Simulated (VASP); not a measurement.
Wanted: the native input for a VASP 6.6.1 run.

```
Task                   : single point
Functional             : PBE
Potentials or basis    : VASP PAW PBE potentials, release 64 (Sr_sv, Bi_d, O)
Cutoff                 : 520 eV
k mesh                 : 3 × 3 × 3
Occupations            : fermi-dirac, width 0.1 eV
Spin                   : no spin polarisation
Dipole correction      : no
Further INCAR settings : ALGO = Normal; EDIFF = 1e-06; NBANDS = 48
```

The structure of SrBi2O6 lies in POSCAR:

```
SrBi2O6
1.0
    5.0076970000      0.1409540000     -0.3983680000
   -0.1834030000      4.9521110000      0.2493120000
    0.9202910000     -0.2231200000      5.9347870000
Sr Bi O
1 2 6
Direct
    0.2205573028      0.3413552573      0.8939340215
    0.7791782603      0.0773454955      0.5053638024
    0.2816723046      0.7146276071      0.3450074947
    0.6437291154      0.0956662321      0.1058264333
    1.0060048995      0.8698011166      0.8397055031
    0.3506631941      0.8207689093      0.7016633380
    0.7400204014      0.5628375636      0.6191597590
    0.9382667762      0.4860454584      0.2772791161
    0.7144867307      0.5577546570      0.9884534560
```

The input as run:

INCAR

```
SYSTEM = SrBi2O6
PREC     = Accurate       ! precision mode
ENCUT    = 520            ! plane-wave cutoff, eV
EDIFF    = 1E-6           ! SCF threshold, eV
ISMEAR   = -1             ! smearing method
SIGMA    = 0.1            ! smearing width, eV
LREAL    = .FALSE.        ! projectors in reciprocal space
LASPH    = .TRUE.         ! aspherical terms in the spheres
NELM     = 120            ! most SCF steps
ALGO     = Normal         ! electronic algorithm
ISIF     = 2              ! what is computed and relaxed
LWAVE    = .FALSE.        ! write WAVECAR
LCHARG   = .TRUE.         ! write CHGCAR
GGA      = PE             ! functional
LELF     = .TRUE.         ! ELF
LVHAR    = .TRUE.       
NBANDS   = 48             ! bands
GGA_COMPAT= .FALSE.
```

KPOINTS

```
regular mesh
0
G
  3 3 3
  0 0 0
```

Potentials or basis: VASP PAW PBE potentials, release 64 (Sr_sv, Bi_d, O).

Command:

```bash
$ cat potpaw_PBE.64/Sr_sv/POTCAR potpaw_PBE.64/Bi_d/POTCAR potpaw_PBE.64/O/POTCAR > POTCAR
$ mpirun -np 1 vasp_std > vasp.out
```

Results of the run:

| Property | Result |
| --- | --- |
| Pressure | -5.0 GPa |
| Largest force | 1.947 eV/Å |
| Band gap on the k mesh | zero (bands 38 and 39 overlap by 0.08 eV) |

Caveat: the k points lie up to 0.42 Å⁻¹ apart; spin-orbit coupling is left out, which moves the levels of the heavy elements.

Wall time 2.4 min on 1 thread of Intel Xeon 8481C (shared host), peak memory 0.31 GiB.
